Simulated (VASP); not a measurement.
# TaN in VASP: further runs, part 2 of 2

VASP 6.6.1.

## Step 4: Single point, PBEsol (9.91 Å³/atom)

The input, INCAR:

```
PREC = Accurate
ENCUT = 520
EDIFF = 1E-6
ISMEAR = 0
SIGMA = 0.15
LREAL = F
LASPH = T
NELM = 100
ALGO = Normal
ISIF = 2
LWAVE = F
LCHARG = F
GGA = PS
NBANDS = 15
```

The input, KPOINTS:

```
Automatic mesh
0
Gamma
  20 20 20
```

The input, POSCAR:

```
TaN
1.0
    0.0000000000      2.1478073915      2.1478073915
    2.1478073915      0.0000000000      2.1478073915
    2.1478073915      2.1478073915      0.0000000000
Ta N
1 1
Direct
    0.5000000000      0.5000000000      0.5000000000
    0.0000000000      0.0000000000      0.0000000000
```

Potentials or basis: VASP PAW PBE potentials, release 64 (Ta_pv, N).

Run with:

```bash
$ cat potpaw_PBE.64/Ta_pv/POTCAR potpaw_PBE.64/N/POTCAR > POTCAR
$ mpirun -np 1 vasp_std > vasp.out
```

OUTCAR:

```text
PREC = Accurate
   ENCUT = 520
   EDIFF = 1E-6
   ISMEAR = 0
   LREAL = F
   LASPH = T
   NELM = 100
   ISIF = 2
   GGA = PS

 ion  position               nearest neighbor table
   1  0.500  0.500  0.500-   2 2.15   2 2.15   2 2.15   2 2.15   2 2.15   2 2.15
   2  0.000  0.000  0.000-   1 2.15   1 2.15   1 2.15   1 2.15   1 2.15   1 2.15

  LATTYP: Found a face centered cubic cell.
 ALAT       =     4.2956147830

  Lattice vectors:

 A1 = (   0.0000000000,   2.1478073915,   2.1478073915)
 A2 = (   2.1478073915,   0.0000000000,   2.1478073915)
 A3 = (   2.1478073915,   2.1478073915,   0.0000000000)

Analysis of symmetry for initial positions (statically):
=====================================================================
 Subroutine PRICEL returns:
 Original cell was already a primitive cell.

 Routine SETGRP: Setting up the symmetry group for a
 face centered cubic supercell.

 Subroutine GETGRP returns: Found 48 space group operations
 (whereof 48 operations were pure point group operations)
 out of a pool of 48 trial point group operations.

The static configuration has the point symmetry O_h .

Analysis of symmetry for dynamics (positions and initial velocities):
=====================================================================
 Subroutine PRICEL returns:
 Original cell was already a primitive cell.

 Routine SETGRP: Setting up the symmetry group for a
 face centered cubic supercell.

 Subroutine GETGRP returns: Found 48 space group operations
 (whereof 48 operations were pure point group operations)
 out of a pool of 48 trial point group operations.

The dynamic configuration has the point symmetry O_h .

 Subroutine INISYM returns: Found 48 space group operations
 (whereof 48 operations are pure point group operations),
 and found     1 'primitive' translations

----------------------------------------------------------------------------------------

                                     Primitive cell

  volume of cell :      19.8160

  direct lattice vectors                    reciprocal lattice vectors
     0.000000000  2.147807392  2.147807392    -0.232795549  0.232795549  0.232795549
     2.147807392  0.000000000  2.147807392     0.232795549 -0.232795549  0.232795549
     2.147807392  2.147807392  0.000000000     0.232795549  0.232795549 -0.232795549

  length of vectors
     3.037458342  3.037458342  3.037458342     0.403213718  0.403213718  0.403213718

  position of ions in fractional coordinates (direct lattice)
     0.500000000  0.500000000  0.500000000
     0.000000000  0.000000000  0.000000000

  ion indices of the primitive-cell ions
   primitive index   ion index
                 1           1
                 2           2

----------------------------------------------------------------------------------------

 KPOINTS: Automatic mesh

Automatic generation of k-mesh.
 Grid dimensions read from file:
 generate k-points for:   20   20   20

 Generating k-lattice:

  Cartesian coordinates                     Fractional coordinates (reciprocal lattice)
    -0.011639777  0.011639777  0.011639777     0.050000000  0.000000000  0.000000000
     0.011639777 -0.011639777  0.011639777     0.000000000  0.050000000  0.000000000
     0.011639777  0.011639777 -0.011639777     0.000000000  0.000000000  0.050000000

  Length of vectors
     0.020160686  0.020160686  0.020160686

[... 37 lines left out ...]
   total plane-waves  NPLWV =  13824
   dimension x,y,z NGX =    24 NGY =   24 NGZ =   24
   dimension x,y,z NGXF=    48 NGYF=   48 NGZF=   48
   ions per type =               1   1
   NGX,Y,Z   is equivalent  to a cutoff of  13.14, 13.14, 13.14 a.u.
   NGXF,Y,Z  is equivalent  to a cutoff of  26.27, 26.27, 26.27 a.u.
 SYSTEM =  unknown system
   PREC   = accura    normal or accurate (medium, high low for compatibility)
   ISTART =      0    job   : 0-new  1-cont  2-samecut
   ICHARG =      2    charge: 1-file 2-atom 10-const
   ISPIN  =      1    spin polarized calculation?
   LNONCOLLINEAR =      F non collinear calculations
   LSORBIT =      F    spin-orbit coupling
   LASPH  =      T    aspherical Exc in radial PAW
   ENCUT  =  520.0 eV  38.22 Ry    6.18 a.u.   5.65  5.65  5.65*2*pi/ulx,y,z
   NELM   =    100;   NELMIN=  2; NELMDL= -5     # of ELM steps
   EDIFF  = 0.1E-05   stopping-criterion for ELM
   LREAL  =      F    real-space projection
   EDIFFG = 0.1E-04   stopping-criterion for IOM
   NSW    =      0    number of steps for IOM
   IBRION =     -1    ionic relax: 0-MD 1-quasi-New 2-CG
   NFREE  =      0    steps in history (QN), initial steepest desc. (CG)
   ISIF   =      2    stress and relaxation
   ISYM   =      2    0-nonsym 1-usesym 2-fastsym
   POTIM  = 0.5000    time-step for ionic-motion
   TEBEG  =    0.0;   TEEND  =   0.0 temperature during run
   PSTRESS=    0.0 pullay stress
   NELECT =      16.0000    total number of electrons
   NUPDOWN=      -1.0000    fix difference up-down
   EMIN   =  10.00;   EMAX   =-10.00  energy-range for DOS
   EFERMI =   0.00;   METHOD = LEGACY
   ISMEAR =     0;   SIGMA  =   0.15  broadening in eV -4-tet -1-fermi 0-gaus
   EFERMI_NEDOS =   21; number of points for ismear=-14 and -15
   IALGO  =     38    algorithm
   IMIX   =      4    mixing-type and parameters
     AMIX     =   0.40;   BMIX     =  1.00
     AMIX_MAG =   1.60;   BMIX_MAG =  1.00
  volume/ion in A,a.u.               =       9.91        66.86
  Fermi-wavevector in a.u.,A,eV,Ry     =   1.524437  2.880768 31.618692  2.323908
  Thomas-Fermi vector in A             =   2.632744
   LORBIT       =      0    0 simple, 1 ext, 2 COOP (PROOUT), +10 PAW based schemes
   GGA     = PS    functional components
   LHFCALC =     F    Hartree Fock is set to
   AEXX    =    0.0000 exact exchange contribution
   IVDW    =     0    specifies the selected vdW correction
   LEPSILON=     F    determine dielectric tensor
   LRPA    =     F    only Hartree local field effects (RPA)
 non-spin polarized calculation
 Gauss-broadening in eV      SIGMA  =   0.15
  energy-cutoff  :      520.00
  volume of cell :       19.82
 maximum number of plane-waves:       548
   NGX = 11   NGY = 11   NGZ = 11

 number of electron      15.9999997 magnetization

 Free energy of the ion-electron system (eV)
  ---------------------------------------------------
  ext. energy  EPLUGINS =         0.00000000
  ---------------------------------------------------
  free energy    TOTEN  =       -23.13443099 eV

  energy without entropy =      -23.12691905  energy(sigma->0) =      -23.13067502

 E-fermi :  10.1802     XC(G=0): -13.9815

 val. band max:       10.1590017774   @ k =   0.4500   0.1000   0.0000
 cond. band min:      10.1906504738   @ k =  -0.2500   0.2000   0.0000
 fundamental gap:      0.0316486964
 Fermi energy:        10.1802222749

 k-point     1 :       0.0000    0.0000    0.0000
  band No.  band energies     occupation
      1     -25.3770      2.00000
      2     -25.3770      2.00000
      3     -25.3770      2.00000
      4      -9.2015      2.00000
      5       6.1989      2.00000
      6       6.1989      2.00000
      7       6.1989      2.00000
      8       7.8550      2.00000
      9       7.8550      2.00000
     10       7.8550      2.00000
     11      10.2323      0.62373
     12      10.2323      0.62373
     13      12.3729      0.00000
     14      19.5935      0.00000
[... 401 lines left out ...]
      2     -25.4955      2.00000
      3     -25.4554      2.00000
      4      -6.4507      2.00000
      5       0.2366      2.00000
      6       2.4029      2.00000
      7       2.6447      2.00000
      8      10.5131      0.00170
      9      11.0114      0.00000
     10      11.8819      0.00000
     11      15.5001      0.00000
     12      16.6186      0.00000
     13      17.4958      0.00000
     14      22.5790      0.00000
     15      23.0364      0.00000

 [... further k-points ...]

------------------------ aborting loop because EDIFF is reached ----------------------------------------

  FORCE on cell =-STRESS in cart. coord.  units (eV):
  Direction    XX          YY          ZZ          XY          YZ          ZX
  --------------------------------------------------------------------------------------
  -------------------------------------------------------------------------------------
  Total        2.9246430      2.9246430      2.9246430     -0.0000000     -0.0000000     -0.0000000
  in kB      236.4653134    236.4653134    236.4653134     -0.0000000     -0.0000000     -0.0000000
  external PRESSURE =     236.4653134 kB  Pullay stress =       0.0000000 kB

 VOLUME and BASIS-vectors are now :
 -----------------------------------------------------------------------------
  energy-cutoff  :      520.00
  volume of cell :       19.82
      direct lattice vectors                 reciprocal lattice vectors
     0.000000000  2.147807392  2.147807392    -0.232795549  0.232795549  0.232795549
     2.147807392  0.000000000  2.147807392     0.232795549 -0.232795549  0.232795549
     2.147807392  2.147807392  0.000000000     0.232795549  0.232795549 -0.232795549

 POSITION                                       TOTAL-FORCE (eV/Angst)
 -----------------------------------------------------------------------------------
      2.14781      2.14781      2.14781         0.000000      0.000000     -0.000000
      0.00000      0.00000      0.00000        -0.000000     -0.000000      0.000000
 -----------------------------------------------------------------------------------
    total drift:                                0.000000     -0.000000     -0.000000

  FREE ENERGIE OF THE ION-ELECTRON SYSTEM (eV)
  ---------------------------------------------------
  free  energy   TOTEN  =       -23.1344309857 eV

  energy  without entropy=      -23.1269190498  energy(sigma->0) =      -23.13067502
```

OSZICAR:

```text
N       E                     dE             d eps       ncg     rms          rms(c)
DAV:   1     0.883959981399E+02    0.88396E+02   -0.87542E+03  7704   0.114E+03
DAV:   2    -0.232614304690E+02   -0.11166E+03   -0.10534E+03  9423   0.307E+02
DAV:   3    -0.259250462841E+02   -0.26636E+01   -0.26439E+01  8639   0.441E+01
DAV:   4    -0.259347376558E+02   -0.96914E-02   -0.96877E-02  9970   0.283E+00
DAV:   5    -0.259347954187E+02   -0.57763E-04   -0.57761E-04  8744   0.193E-01    0.282E+01
DAV:   6    -0.232252829838E+02    0.27095E+01   -0.48080E+00  9398   0.255E+01    0.121E+01
DAV:   7    -0.231701412891E+02    0.55142E-01   -0.44759E-01  9416   0.551E+00    0.798E+00
DAV:   8    -0.231402262313E+02    0.29915E-01   -0.12684E-01  8520   0.287E+00    0.169E+00
DAV:   9    -0.231346353726E+02    0.55909E-02   -0.16145E-02  8422   0.102E+00    0.355E-01
DAV:  10    -0.231344864214E+02    0.14895E-03   -0.10359E-03  9024   0.375E-01    0.853E-02
DAV:  11    -0.231344338062E+02    0.52615E-04   -0.12420E-04  8597   0.122E-01    0.332E-02
DAV:  12    -0.231344313510E+02    0.24551E-05   -0.91378E-06  8877   0.286E-02    0.497E-03
DAV:  13    -0.231344309857E+02    0.36530E-06   -0.78106E-07  4736   0.718E-03
   1 F= -.23134431E+02 E0= -.23130675E+02  d E =-.751194E-02
```

stdout:

```text
POSCAR found type information on POSCAR TaN
 POSCAR found :  2 types and       2 ions
 scaLAPACK will be used
 -----------------------------------------------------------------------------
|                                                                             |
|                                                                             |
|     You enforced a specific xc type in the INCAR file but a different       |
|     I HOPE YOU KNOW WHAT YOU ARE DOING!                                     |
|                                                                             |
 -----------------------------------------------------------------------------

 LDA part: xc-table for (Slater+PW92), standard interpolation
 POSCAR, INCAR and KPOINTS ok, starting setup
 FFT: planning ... GRIDC
 FFT: planning ... GRID_SOFT
 FFT: planning ... GRID
 WAVECAR not read
 entering main loop
```

Wall time 25 s (1 thread of Intel Xeon 6975P-C (Granite Rapids), shared host); peak memory 0.2 GiB.

What came out:

- Free energy: -23.1344 eV
- Pressure: 23.6 GPa
- Band gap on the k mesh: zero (bands 8 and 9 overlap by 4.47 eV)

Caveat: the cell stands under pressure; the PAW data sets were made with another functional, which shifts forces and pressure a little; spin-orbit coupling is left out, which moves the levels of the heavy elements.

## Step 5: Single point, PBEsol (10.19 Å³/atom)

This run uses another cell than the first one, of 10.19 Å³/atom.

The input, INCAR:

```
SYSTEM = TaN
  PREC = Accurate
  ENCUT = 520
  EDIFF = 1E-6
  ISMEAR = 0
  SIGMA = 0.15
  LREAL = .FALSE.
  LASPH = .TRUE.
  NELM = 100
  ALGO = Normal
  ISIF = 2
  LWAVE = .FALSE.
  LCHARG = .FALSE.
  GGA = PS
  NBANDS = 15
```

The input, KPOINTS:

```
Automatic mesh
0
G
  20 20 20
  0 0 0
```

The input, POSCAR:

```
TaN
1.0
    0.0000000000      2.1678520798      2.1678520798
    2.1678520798      0.0000000000      2.1678520798
    2.1678520798      2.1678520798      0.0000000000
Ta N
1 1
Direct
    0.5000000000      0.5000000000      0.5000000000
    0.0000000000      0.0000000000      0.0000000000
```

Potentials or basis: VASP PAW PBE potentials, release 64 (Ta_pv, N).

Run with:

```bash
$ cat potpaw_PBE.64/Ta_pv/POTCAR potpaw_PBE.64/N/POTCAR > POTCAR
$ mpirun -np 1 vasp_std > vasp.out
```

OUTCAR:

```text
SYSTEM = TaN
   PREC = Accurate
   ENCUT = 520
   EDIFF = 1E-6
   ISMEAR = 0
   LREAL = .FALSE.
   LASPH = .TRUE.
   NELM = 100
   ISIF = 2
   GGA = PS

 ion  position               nearest neighbor table
   1  0.500  0.500  0.500-   2 2.17   2 2.17   2 2.17   2 2.17   2 2.17   2 2.17
   2  0.000  0.000  0.000-   1 2.17   1 2.17   1 2.17   1 2.17   1 2.17   1 2.17

  LATTYP: Found a face centered cubic cell.
 ALAT       =     4.3357041596

  Lattice vectors:

 A1 = (   0.0000000000,   2.1678520798,   2.1678520798)
 A2 = (   2.1678520798,   0.0000000000,   2.1678520798)
 A3 = (   2.1678520798,   2.1678520798,   0.0000000000)

Analysis of symmetry for initial positions (statically):
=====================================================================
 Subroutine PRICEL returns:
 Original cell was already a primitive cell.

 Routine SETGRP: Setting up the symmetry group for a
 face centered cubic supercell.

 Subroutine GETGRP returns: Found 48 space group operations
 (whereof 48 operations were pure point group operations)
 out of a pool of 48 trial point group operations.

The static configuration has the point symmetry O_h .

Analysis of symmetry for dynamics (positions and initial velocities):
[... 179 lines left out ...]
     12       9.9001      0.66788
     13      11.7877      0.00000
     14      19.2577      0.00000
[... 401 lines left out ...]
      2     -25.8668      2.00000
      3     -25.8309      2.00000
      4      -6.6837      2.00000
      5       0.1106      2.00000
      6       2.2801      2.00000
      7       2.5082      2.00000
      8      10.1705      0.00289
      9      10.6534      0.00000
     10      11.4849      0.00000
     11      14.9758      0.00000
     12      16.0686      0.00000
     13      16.8994      0.00000
     14      22.0336      0.00000
     15      22.4681      0.00000

 [... further k-points ...]

------------------------ aborting loop because EDIFF is reached ----------------------------------------

  FORCE on cell =-STRESS in cart. coord.  units (eV):
  Direction    XX          YY          ZZ          XY          YZ          ZX
  --------------------------------------------------------------------------------------
  -------------------------------------------------------------------------------------
  Total        1.4707410      1.4707410      1.4707410      0.0000000      0.0000000      0.0000000
  in kB      115.6452647    115.6452647    115.6452647      0.0000000      0.0000000      0.0000000
  external PRESSURE =     115.6452647 kB  Pullay stress =       0.0000000 kB

 VOLUME and BASIS-vectors are now :
 -----------------------------------------------------------------------------
  energy-cutoff  :      520.00
  volume of cell :       20.38
      direct lattice vectors                 reciprocal lattice vectors
     0.000000000  2.167852080  2.167852080    -0.230643043  0.230643043  0.230643043
     2.167852080  0.000000000  2.167852080     0.230643043 -0.230643043  0.230643043
     2.167852080  2.167852080  0.000000000     0.230643043  0.230643043 -0.230643043

 POSITION                                       TOTAL-FORCE (eV/Angst)
 -----------------------------------------------------------------------------------
      2.16785      2.16785      2.16785        -0.000000      0.000000     -0.000000
      0.00000      0.00000      0.00000         0.000000     -0.000000      0.000000
 -----------------------------------------------------------------------------------
    total drift:                                0.000000     -0.000000     -0.000000

  FREE ENERGIE OF THE ION-ELECTRON SYSTEM (eV)
  ---------------------------------------------------
  free  energy   TOTEN  =       -23.1959987317 eV

  energy  without entropy=      -23.1881663603  energy(sigma->0) =      -23.19208255
```

stdout:

```text
POSCAR found type information on POSCAR TaN
 POSCAR found :  2 types and       2 ions
 scaLAPACK will be used
 -----------------------------------------------------------------------------
|                                                                             |
|                                                                             |
|     You enforced a specific xc type in the INCAR file but a different       |
|     I HOPE YOU KNOW WHAT YOU ARE DOING!                                     |
|                                                                             |
 -----------------------------------------------------------------------------

 LDA part: xc-table for (Slater+PW92), standard interpolation
 POSCAR, INCAR and KPOINTS ok, starting setup
 FFT: planning ... GRIDC
 FFT: planning ... GRID_SOFT
 FFT: planning ... GRID
 WAVECAR not read
 entering main loop
```

It took 25 s on 1 thread of Intel Xeon 6975P-C (Granite Rapids), shared host; peak memory 0.2 GiB.

Results:

- Free energy: -23.1960 eV
- Pressure: 11.6 GPa
- Band gap on the k mesh: zero (bands 8 and 9 overlap by 4.29 eV)

Caveat: the cell stands under pressure; the PAW data sets were made with another functional, which shifts forces and pressure a little; spin-orbit coupling is left out, which moves the levels of the heavy elements.

## Step 6: Summary

| potentials or basis | cell | cutoff (eV) | gap on the mesh (eV) | pressure (GPa) |
| --- | --- | --- | --- | --- |
| VASP PAW PBE potentials, release 64 (Ta_sv_GW, N) | a = 3.102 Å, angles 57.3°, 2 atoms | 700 | none | 22.7 |
| VASP PAW PBE potentials, release 64 (Ta_pv, N) | a = 3.009 Å, angles 60.0°, 2 atoms | 520 | none | 37.6 |
| VASP PAW PBE potentials, release 64 (Ta_pv, N) | a = 3.037 Å, angles 60.0°, 2 atoms | 520 | none | 23.6 |
| VASP PAW PBE potentials, release 64 (Ta_pv, N) | a = 3.066 Å, angles 60.0°, 2 atoms | 520 | none | 11.6 |

Alike in all rows: task single point; level PBEsol; no spin polarisation; k mesh 20 × 20 × 20; smearing gaussian 0.15 eV.

Caveats: the cell stands under pressure; the PAW data sets were made with another functional, which shifts forces and pressure a little; spin-orbit coupling is left out, which moves the levels of the heavy elements.

Total energies depend on the potentials used, so only differences within one code and one set of settings carry meaning.

The gap in the log of VASP goes by the Fermi energy; the results here count the filled bands.